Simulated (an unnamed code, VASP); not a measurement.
# Two plane-wave programs on IrO2

```
Ir O
1.0
     4.50510    0.00000    0.00000
     0.00000    4.50510    0.00000
     0.00000    0.00000    3.15860
Ir O
2 4
Direct
  0.00000 0.00000 0.00000
  0.50000 0.50000 0.50000
  0.30770 0.30770 0.00000
  0.19230 0.80770 0.50000
  0.69230 0.69230 0.00000
  0.80770 0.19230 0.50000
```

Change from the starting cell: parallel moments scaled by 0.2, plain SCF.

Alike in both runs: task single point; functional r2SCAN; k mesh 5 × 5 × 6; occupations fermi-dirac, width 0.03 eV; collinear spin.

```csv
,VASP,unnamed code
version,VASP 6.6.1,unnamed code
potentials or method,"VASP PAW PBE potentials, release 64 (Ir, O)","PAW, plane waves, scalar-relativistic"
plane-wave cutoff (eV),660,500
valence electrons in the cell,42,58
```

The unnamed code gave:

* pressure (GPa): -1.8
* traceless stress, the component that is largest in VASP (GPa): 0.26
* rms of the force components (eV/Å): 0.048
* net moment per atom (μB): 0.05
* size of the moment on the site where the two differ most (μB): 0.07

Q: Which values does VASP return?

A: Pressure (GPa): 2.1; traceless stress, the component that is largest in VASP (GPa): 1.26; rms of the force components (eV/Å): 0.040; net moment per atom (μB): 0.00; size of the moment on the site where the two differ most (μB): 0.00.

VASP's potentials were made for PBE, not for r2SCAN. Site moments also hang on the region over which each program counts them. Atom by atom the forces differ by 0.008 eV/Å (rms over components). With one functional, cell and mesh, what is left measures potentials, basis and numerics. VASP's potentials hold 42 valence electrons a cell and the unnamed code's 58, so a difference there can come from the potentials and not from the codes. The unnamed code's warnings: stability check not made.

Spin-orbit coupling is off throughout.
